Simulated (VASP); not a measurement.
# SnO (P4/nmm) in VASP: further runs, part 2 of 2

VASP 6.6.1. Earlier steps stand in the parts before.

**3. Single point, LDA**

This run uses another cell than the first one, of 16.92 Å³/atom.

Input file INCAR:

```
PREC     = Accurate       # precision mode
ENCUT    = 1340           # plane-wave cutoff, eV
EDIFF    = 1E-6           # SCF threshold, eV
ISMEAR   = 0              # smearing method
SIGMA    = 0.15           # smearing width, eV
LREAL    = False          # projectors in reciprocal space
LASPH    = True           # aspherical terms in the spheres
NELM     = 120            # most SCF steps
ALGO     = Normal         # electronic algorithm
ISIF     = 2              # what is computed and relaxed
LWAVE    = False          # write WAVECAR
LCHARG   = False          # write CHGCAR
NBANDS   = 28             # bands
GGA_COMPAT= False
```

Input file KPOINTS:

```
Automatic mesh
0
Gamma
  10 10 8
```

Input file POSCAR:

```
SnO
1.0
    3.7657594054      0.0000000000      0.0000000000
    0.0000000000      3.7657594054      0.0000000000
    0.0000000000      0.0000000000      4.7726000000
Sn O
2 2
Direct
    0.0000000000      0.5000000000      0.2455950842
    0.5000000000      0.0000000000      0.7544049158
    0.0000000000      0.0000000000      0.0000000000
    0.5000000000      0.5000000000      0.0000000000
```

Potentials or basis: VASP PAW LDA potentials, release 64 (Sn_d, O_h).

Launch:

```
$ cat potpaw_LDA.64/Sn_d/POTCAR potpaw_LDA.64/O_h/POTCAR > POTCAR
$ mpirun -np 1 vasp_std > vasp.out
```

OUTCAR:

```text
PREC = Accurate
   ENCUT = 1340
   EDIFF = 1E-6
   ISMEAR = 0
   LREAL = False
   LASPH = True
   NELM = 120
   ISIF = 2

 ion  position               nearest neighbor table
   1  0.000  0.500  0.246-   3 2.22   4 2.22   3 2.22   4 2.22   2 3.55   2 3.55   2 3.55   2 3.55
                             2 3.60   2 3.60   2 3.60   2 3.60
   2  0.500  0.000  0.754-   3 2.22   4 2.22   4 2.22   3 2.22   1 3.55   1 3.55   1 3.55   1 3.55
                             1 3.60   1 3.60   1 3.60   1 3.60
   3  0.000  0.000  0.000-   1 2.22   2 2.22   1 2.22   2 2.22
[... 950 lines left out ...]
  --------------------------------------------------------------------------------------
  -------------------------------------------------------------------------------------
  Total       -0.5497245     -0.5497245     -1.1709279      0.0000000      0.0000000      0.0000000
  in kB      -13.0135420    -13.0135420    -27.7191923      0.0000000      0.0000000      0.0000000
  external PRESSURE =     -17.9154255 kB  Pullay stress =       0.0000000 kB

 VOLUME and BASIS-vectors are now :
 -----------------------------------------------------------------------------
  energy-cutoff  :     1340.00
  volume of cell :       67.68
      direct lattice vectors                 reciprocal lattice vectors
     3.765759405  0.000000000  0.000000000     0.265550688  0.000000000  0.000000000
     0.000000000  3.765759405  0.000000000     0.000000000  0.265550688  0.000000000
     0.000000000  0.000000000  4.772600000     0.000000000  0.000000000  0.209529397

 POSITION                                       TOTAL-FORCE (eV/Angst)
 -----------------------------------------------------------------------------------
      0.00000      1.88288      1.17213        -0.000000      0.000000     -0.332635
      1.88288      0.00000      3.60047        -0.000000      0.000000      0.332635
      0.00000      0.00000      0.00000        -0.000000     -0.000000      0.000000
      1.88288      1.88288      0.00000         0.000000      0.000000      0.000000
 -----------------------------------------------------------------------------------
    total drift:                                0.000000      0.000000     -0.000000

  FREE ENERGIE OF THE ION-ELECTRON SYSTEM (eV)
  ---------------------------------------------------
  free  energy   TOTEN  =       -25.7398331367 eV

  energy  without entropy=      -25.7375856275  energy(sigma->0) =      -25.73870938
```

OSZICAR:

```text
N       E                     dE             d eps       ncg     rms          rms(c)
DAV:   1     0.586064111263E+03    0.58606E+03   -0.33916E+04  6016   0.398E+03
DAV:   2     0.977698526522E+02   -0.48829E+03   -0.47090E+03  5936   0.861E+02
DAV:   3    -0.167764510982E+02   -0.11455E+03   -0.11033E+03  7212   0.250E+02
DAV:   4    -0.289234161662E+02   -0.12147E+02   -0.11930E+02  7132   0.770E+01
DAV:   5    -0.292963630573E+02   -0.37295E+00   -0.37232E+00  6404   0.144E+01    0.115E+01
DAV:   6    -0.258186592857E+02    0.34777E+01   -0.14436E+01  9876   0.445E+01    0.497E+00
DAV:   7    -0.257958379597E+02    0.22821E-01   -0.20096E+00  6872   0.870E+00    0.254E+00
DAV:   8    -0.257537146163E+02    0.42123E-01   -0.37114E-01  7720   0.418E+00    0.820E-01
DAV:   9    -0.257392913009E+02    0.14423E-01   -0.45499E-02  9788   0.235E+00    0.234E-01
DAV:  10    -0.257401178649E+02   -0.82656E-03   -0.62615E-03  7732   0.719E-01    0.125E-01
DAV:  11    -0.257398231407E+02    0.29472E-03   -0.11100E-03  9684   0.336E-01    0.197E-02
DAV:  12    -0.257398374494E+02   -0.14309E-04   -0.21073E-04  6768   0.942E-02    0.234E-02
DAV:  13    -0.257398345702E+02    0.28792E-05   -0.94860E-06  7108   0.265E-02    0.112E-02
DAV:  14    -0.257398331594E+02    0.14108E-05   -0.36295E-06  5960   0.171E-02    0.291E-03
DAV:  15    -0.257398331367E+02    0.22727E-07   -0.95307E-07  3288   0.673E-03
   1 F= -.25739833E+02 E0= -.25738709E+02  d E =-.224751E-02
```

Run time: 12 min. Hardware: 1 thread of Intel Xeon Platinum 8488C (Sapphire Rapids), shared host; peak memory 0.77 GiB.

Results:

| Quantity | Value |
| --- | --- |
| Free energy | -25.7398 eV |
| Pressure | -1.8 GPa |
| Largest force | 0.333 eV/Å |
| Band gap on the k mesh | zero (bands 20 and 21 overlap by 0.24 eV) |

Forces in eV/Å, atoms in the order of the input:
```
Sn   0.000  0.000 -0.333
Sn   0.000  0.000  0.333
O    0.000  0.000  0.000
O    0.000  0.000  0.000
```

Stress tensor (GPa, compression positive):
```
-1.30  0.00  0.00
 0.00 -1.30  0.00
 0.00  0.00 -2.77
```

Caveat: semilocal functionals underestimate gaps, and a narrow one can read as zero; spin-orbit coupling is left out, which moves the levels of the heavy elements.

**4. Single point, LDA**

This run uses another cell than the first one, of 16.82 Å³/atom.

Input file INCAR:

```
SYSTEM = SnO
PREC = Accurate
ENCUT = 1340
EDIFF = 1E-6
ISMEAR = 0
SIGMA = 0.15
LREAL = .FALSE.
LASPH = .TRUE.
NELM = 120
ALGO = Normal
ISIF = 2
LWAVE = .FALSE.
LCHARG = .FALSE.
NBANDS = 28
GGA_COMPAT = .FALSE.
```

Input file KPOINTS:

```
regular mesh
0
G
  10 10 8
  0 0 0
```

Input file POSCAR:

```
SnO
1.0
    3.7093000000      0.0000000000      0.0000000000
    0.0000000000      3.7093000000      0.0000000000
    0.0000000000      0.0000000000      4.8890000000
Sn O
2 2
Direct
    0.0000000000      0.5000000000      0.2455950842
    0.5000000000      0.0000000000      0.7544049158
    0.0000000000      0.0000000000      0.0000000000
    0.5000000000      0.5000000000      0.0000000000
```

Launch:

```
$ cat potpaw_LDA.64/Sn_d/POTCAR potpaw_LDA.64/O_h/POTCAR > POTCAR
$ mpirun -np 1 vasp_std > vasp.out
```

Wall time 6.6 min (1 thread of Intel Xeon 6975P-C (Granite Rapids), shared host); peak memory 0.76 GiB.

The run converged. Its results:

* Free energy: -25.7062 eV
* Pressure: -0.7 GPa
* Largest force: 0.483 eV/Å
* Band gap on the k mesh: zero (bands 20 and 21 overlap by 0.46 eV)

Forces in eV/Å, atoms in the order of the input:
```
Sn   0.000  0.000 -0.483
Sn   0.000  0.000  0.483
O    0.000  0.000  0.000
O    0.000  0.000  0.000
```

Stress tensor (GPa, compression positive):
```
 1.06  0.00  0.00
 0.00  1.06  0.00
 0.00  0.00 -4.14
```

Levels at points of the mesh, in eV from the Fermi level:
| k point | band 16 | band 17 | band 18 | band 19 | band 20 | band 21 | band 22 | band 23 | band 24 | band 25 |
| --- | --- | --- | --- | --- | --- | --- | --- | --- | --- | --- |
| (0.00, 0.00, 0.00) | -6.52 | -3.75 | -3.16 | -3.16 | 0.09 | 2.30 | 4.22 | 4.47 | 4.47 | 5.46 |
| (0.50, 0.00, 0.00) | -5.41 | -4.98 | -4.98 | -3.17 | -3.17 | 2.96 | 2.96 | 5.82 | 5.82 | 6.16 |
| (0.50, 0.50, 0.00) | -5.58 | -2.49 | -2.49 | -2.21 | -2.21 | -0.37 | -0.37 | 3.98 | 3.98 | 6.90 |
| (0.00, 0.00, 0.50) | -3.80 | -3.21 | -3.18 | -3.18 | -2.82 | 1.86 | 2.69 | 2.69 | 3.86 | 7.61 |
| (0.50, 0.00, 0.50) | -5.76 | -4.95 | -4.95 | -2.08 | -2.08 | 2.32 | 2.32 | 5.33 | 5.33 | 6.73 |
| (0.50, 0.50, 0.50) | -6.06 | -3.00 | -3.00 | -2.49 | -2.49 | 1.92 | 1.92 | 3.77 | 3.77 | 5.61 |

Caveat: the stress differs along the axes, from -4 to 1 GPa; semilocal functionals underestimate gaps, and a narrow one can read as zero; spin-orbit coupling is left out, which moves the levels of the heavy elements.

**5. Single point, LDA**

This run uses another cell than the first one, of 17.43 Å³/atom.

Input file INCAR:

```
SYSTEM = SnO
PREC = Accurate
ENCUT = 1340
EDIFF = 1E-6
ISMEAR = 0
SIGMA = 0.15
LREAL = .False.
LASPH = .True.
NELM = 120
ALGO = Normal
ISIF = 2
LWAVE = .False.
LCHARG = .False.
NBANDS = 28
GGA_COMPAT = .False.
```

Input file KPOINTS:

```
Automatic mesh
0
Gamma
  10 10 8
  0 0 0
```

Input file POSCAR:

```
SnO
1.0
    3.8222000000      0.0000000000      0.0000000000
    0.0000000000      3.8222000000      0.0000000000
    0.0000000000      0.0000000000      4.7726000000
Sn O
2 2
Direct
    0.0000000000      0.5000000000      0.2455950842
    0.5000000000      0.0000000000      0.7544049158
    0.0000000000      0.0000000000      0.0000000000
    0.5000000000      0.5000000000      0.0000000000
```

Launch:

```
$ cat potpaw_LDA.64/Sn_d/POTCAR potpaw_LDA.64/O_h/POTCAR > POTCAR
$ mpirun -np 1 vasp_std > vasp.out
```

Wall time 11 min (1 thread of AMD EPYC 9R45 (Zen 5), shared host); peak memory 0.75 GiB.

Results (log left out):

```
Free energy            : -25.7023 eV
Pressure               : -4.7 GPa
Largest force          : 0.646 eV/Å
Band gap on the k mesh : zero (bands 20 and 21 overlap by 0.06 eV)
```

Forces in eV/Å, atoms in the order of the input:
```
Sn   0.000  0.000 -0.646
Sn   0.000  0.000  0.646
O    0.000  0.000  0.000
O    0.000  0.000  0.000
```

Stress tensor (GPa, compression positive):
```
-4.82  0.00  0.00
 0.00 -4.82  0.00
 0.00  0.00 -4.49
```

Levels at points of the mesh, in eV from the Fermi level:
```csv
k point,band 16,band 17,band 18,band 19,band 20,band 21,band 22,band 23,band 24,band 25
"(0.00, 0.00, 0.00)",-6.17,-3.40,-3.06,-3.06,-0.09,2.08,4.40,4.40,4.49,5.63
"(0.50, 0.00, 0.00)",-4.92,-4.74,-4.74,-2.78,-2.78,3.13,3.13,5.65,5.65,6.00
"(0.50, 0.50, 0.00)",-5.04,-2.40,-2.40,-1.97,-1.97,-0.14,-0.14,4.32,4.32,7.23
"(0.00, 0.00, 0.50)",-3.48,-3.10,-3.08,-3.08,-2.20,1.55,2.65,2.65,3.50,7.99
"(0.50, 0.00, 0.50)",-5.42,-4.69,-4.69,-1.76,-1.76,2.57,2.57,5.13,5.13,6.58
"(0.50, 0.50, 0.50)",-5.59,-2.86,-2.86,-2.40,-2.40,2.22,2.22,4.06,4.06,5.49
```

Caveat: the cell stands under tension; semilocal functionals underestimate gaps, and a narrow one can read as zero; spin-orbit coupling is left out, which moves the levels of the heavy elements.

**6. The runs side by side**

| cell | gap on the mesh (eV) | pressure (GPa) | largest force (eV/Å) |
| --- | --- | --- | --- |
| a = 3.822, b = 3.822, c = 4.540 Å, 4 atoms | 0.01 | -0.7 | 0.22 |
| a = 3.766, b = 3.766, c = 4.773 Å, 4 atoms | none | -1.8 | 0.33 |
| a = 3.709, b = 3.709, c = 4.889 Å, 4 atoms | none | -0.7 | 0.48 |
| a = 3.822, b = 3.822, c = 4.773 Å, 4 atoms | none | -4.7 | 0.65 |

Alike in all rows: task single point; level LDA; potentials or basis VASP PAW LDA potentials, release 64 (Sn_d, O_h); no spin polarisation; k mesh 10 × 10 × 8; cutoff (eV) 1340; smearing gaussian 0.15 eV.

Caveats: semilocal functionals underestimate gaps, and a narrow one can read as zero; spin-orbit coupling is left out, which moves the levels of the heavy elements; the smearing spreads over this small gap (at least some runs); the stress differs along the axes, from -4 to 1 GPa (at least some runs); the cell stands under tension (at least some runs).

Absolute energies hang on the potentials; compare differences alone.
